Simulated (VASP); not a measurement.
C:

```
C
1.0
     0.00000    1.75402    1.71929
     1.75402    0.00000    1.71929
     1.75402    1.75402    0.00000
C
2
Direct
  0.00000 0.00000 0.00000
  0.25000 0.25000 0.25000
```

```yaml
Program: VASP 6.6.1
Task: relaxation of cell and atoms
Functional: PBE
Potentials_or_basis: VASP PAW PBE potentials, release 64 (C)
Cutoff: 600 eV
k_mesh: 6 × 6 × 6
Occupations: gaussian, width 0.01 eV
Spin: no spin polarisation
```

At the start: pressure 36.9 GPa; volume 5.29 Å³/atom.

Q: How do energy, volume and symmetry change on relaxing?

A: Over 6 steps the energy falls by 48.8 meV/atom and the volume is 5.70 Å³/atom (+7.8 %); space group Fd-3m (No. 227, to 0.1 Å) before and after.

The path:
```csv
step,energy change (eV),largest force (eV/Å),pressure (GPa),volume (Å³)
1,0.0000,0.0000,36.90,10.58
2,0.0397,0.0000,-34.79,12.55
3,-0.0965,0.0000,-1.41,11.44
4,-0.0965,0.0000,-0.75,11.42
5,-0.0974,0.0000,0.20,11.39
6,-0.0976,0.0000,-0.09,11.40
```

Final structure:
```xyz
2
Lattice="0.0000 1.7863 1.7864 1.7863 0.0000 1.7864 1.7863 1.7863 0.0000" Properties=species:S:1:pos:R:3 pbc="T T T"
C     0.0000    0.0000    0.0000
C     0.8931    0.8931    0.8932
```

Caveat: the k points lie up to 0.51 Å⁻¹ apart in the final cell.

Cost: the PBE cell relaxation behind this (2 atoms in its input) needed 12 s (wall time) on one MPI rank of Intel Xeon 8481C. Launch command: `mpirun -np 1 vasp_std > vasp.out`. The host was shared, so the time is rough.
